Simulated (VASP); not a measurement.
Ru: single point with r2SCAN

Ru:

```
Ru
1.0
     4.34995    0.00000    0.00000
    -2.17498    3.76717    0.00000
     0.00000    0.00000    2.73443
Ru
3
Direct
  0.00000 0.00000 0.00000
  0.33333 0.66667 0.50000
  0.66667 0.33333 0.50000
```

This isn't the form of Ru at room conditions, which is hcp.

```yaml
Program: VASP 6.6.1
Task: single point
Functional: r2SCAN
Potentials_or_basis: VASP PAW PBE potentials, release 64 (Ru_pv)
Cutoff: 520 eV
k_mesh: 10 × 10 × 13
Occupations: fermi-dirac, width 0.1 eV
Spin: no spin polarisation
```

```
Pressure               : -19.4 GPa
Band gap on the k mesh : zero (bands 21 and 22 overlap by 2.18 eV)
```

Stress tensor (GPa, compression positive):
```
-20.32   0.00   0.00
  0.00 -20.32   0.00
  0.00   0.00 -17.41
```

Levels at points of the mesh, in eV from the Fermi level:
```
           k point  band 19  band 20  band 21  band 22  band 23  band 24
(0.00, 0.00, 0.00)    -2.00    -1.32    -1.32    -1.23    -1.23     1.54
(0.50, 0.00, 0.00)    -1.08    -1.01     0.35     0.73     0.76     0.78
```

Run time: 5.5 min on 1 thread of AMD EPYC 7R43 64-Core Processor (Zen 3) (shared host), peak memory 0.18 GiB.

Caveat: the cell stands under tension; the PAW data sets were made with another functional, which shifts forces and pressure a little.
